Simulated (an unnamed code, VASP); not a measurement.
Sb in VASP and in the unnamed code

File POSCAR:

```
Sb
1.0
    0.0000000000      2.0537212042      2.0537212042
    2.0537212042      0.0000000000      2.0537212042
    2.0537212042      2.0537212042      0.0000000000
Sb
1
Direct
    0.0000000000      0.0000000000      0.0000000000
```

The input INCAR.step1:

```
PREC = Accurate
ENCUT = 600
ISMEAR = 0
SIGMA = 0.1
LREAL = F
LASPH = T
NELM = 80
GGA = PE
ALGO = Normal
EDIFF = 1E-4
LWAVE = T
LCHARG = F
```

INCAR.step2

```
PREC = Accurate
ENCUT = 600
EDIFF = 1E-7
ISMEAR = 0
SIGMA = 0.1
LREAL = F
LASPH = T
NELM = 80
ALGO = Normal
ISIF = 3
LWAVE = F
LCHARG = F
METAGGA = R2SCAN
LMIXTAU = T
IBRION = 2
NSW = 80
EDIFFG = -0.05
ISTART = 1
```

The input KPOINTS:

```
regular mesh
0
Gamma
  8 8 8
```

Input for the unnamed code:

```yaml
crystal:
  lattice:
    - [0.0, 2.0537212042, 2.0537212042]
    - [2.0537212042, 0.0, 2.0537212042]
    - [2.0537212042, 2.0537212042, 0.0]
  atoms:
    - { symbol: Sb, position: [0.0, 0.0, 0.0] }
basis:
  ecutwfc: 500
kpoints:
  mp_grid: { grid: [8, 8, 8] }
hamiltonian:
  xc: r2scan
scf:
  occupations: { method: gaussian, width: 0.1 }
output:
  forces: true
  stress: true
  eigenvalues: true
relax:
  adjacent_minimum: "off"
  f_tol: 0.05
  max_steps: 60
  cell: { stress_tol: 0.5 }
```

Alike in both runs: task relaxation of cell and atoms; functional r2SCAN; k mesh 8 × 8 × 8; occupations gaussian, width 0.1 eV; no spin polarisation.

|  | VASP | unnamed code |
| --- | --- | --- |
| version | VASP 6.6.1 | unnamed code |
| potentials or method | VASP PAW PBE potentials, release 64 (Sb), cutoff 600 eV | scalar-relativistic, plane waves, PAW |
| valence electrons in the cell | 5 | 15 |

VASP gave:

```
gap on the k mesh at the Fermi level, each at its own relaxed structure (eV) : none
relaxed volume (Å³/atom)                                                     : 27.43
relaxed cell length with the largest relative difference (Å)                 : 3.385
```

Q: Estimate the unnamed code's values.

A: gap on the k mesh at the Fermi level, each at its own relaxed structure (eV): none; relaxed volume (Å³/atom): 27.46; relaxed cell length with the largest relative difference (Å): 3.386.

VASP's potentials were made for PBE, not for r2SCAN. A gap of «none» marks a metal or a gap that the smearing closes. VASP's potentials hold 5 valence electrons a cell and the unnamed code's 15, so a difference there can come from the potentials and not from the codes.

Spin-orbit coupling is off throughout. Noted on VASP's run: the volume moved by over 15 %.

How long it took:

|  | VASP | unnamed code |
| --- | --- | --- |
| wall time | not given | 6.3 s |
| run on | 1 core | 1 thread |
| processor | Intel Xeon Platinum 8488C (Sapphire Rapids) | Intel Xeon Platinum 8488C (Sapphire Rapids) |
| launch command | `mpirun -np 1 vasp_std > vasp.out` | `dft run input.yaml --threads 1 --pin off --max-ram 2560MiB --backend cpu --events-out ev --progress --plain --runs-dir out` |

Each time is that of a single run on a shared host, so it is rough. The unnamed code's time covers its whole relaxation, of 7 steps. The unnamed code was a development build. These times show the scale of the cost.
